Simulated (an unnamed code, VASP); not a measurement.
## Two plane-wave programs on MgZn5O6

```xyz
12
Lattice="3.2709 0.0000 0.0000 0.0000 3.2709 0.0000 0.0000 0.0000 13.7852" Properties=species:S:1:pos:R:3 pbc="T T T"
Mg    0.0000    0.0000    6.8926
Zn    0.0000    0.0000   11.4816
Zn    1.6354    1.6354    0.0000
Zn    0.0000    0.0000    2.3035
Zn    1.6354    1.6354    4.6085
Zn    1.6354    1.6354    9.1767
O     1.6354    0.0000    1.1518
O     0.0000    1.6354    3.4548
O     1.6354    0.0000    5.7676
O     0.0000    1.6354    8.0176
O     1.6354    0.0000   10.3303
O     0.0000    1.6354   12.6334
```

Alike in both runs: functional PBE; k mesh 8 × 8 × 2; occupations gaussian, width 0.02 eV; no spin polarisation.

The unnamed code relaxed the structure, and its values are those at the end. VASP's run is a single point on that final structure, the one shown.

```csv
,VASP,unnamed code
version,VASP 6.6.1,unnamed code
potentials or method,"VASP PAW PBE potentials, release 64 (Mg, Zn, O)","scalar-relativistic, plane waves, PAW"
plane-wave cutoff (eV),520,420
valence electrons in the cell,98,106
```

|  | VASP | unnamed code | unnamed code less VASP |
| --- | --- | --- | --- |
| gap on the k mesh at the Fermi level (eV) | 0.95 | 0.96 | +0.015 |
| least direct gap on the mesh (eV) | 0.95 | 0.96 | +0.015 |
| pressure (GPa) | 0.6 | 0.0 | -0.62 |
| rms of the force components (eV/Å) | 0.018 | 0.000 | -0.0178 |

VASP's potentials hold 98 valence electrons a cell and the unnamed code's 106, so a difference there can come from the potentials and not from the codes.

Cost of the runs:

|  | unnamed code | VASP |
| --- | --- | --- |
| wall time | 12 s | not given |
| run on | 4 threads | 1 core |
| processor | Intel Xeon 6975P-C (Granite Rapids) | Intel Xeon Platinum 8259CL (Skylake/Cascade Lake) |
| launch command | `dft run input.yaml --threads 4 --pin off --max-ram 8192MiB --backend cpu --events-out ev --progress --plain --runs-dir out` | `mpirun -np 1 vasp_std > vasp.out` |

Each run was timed once on a shared host, so it is rough. The unnamed code's time covers its whole relaxation, of 2 steps. The unnamed code was a development build.
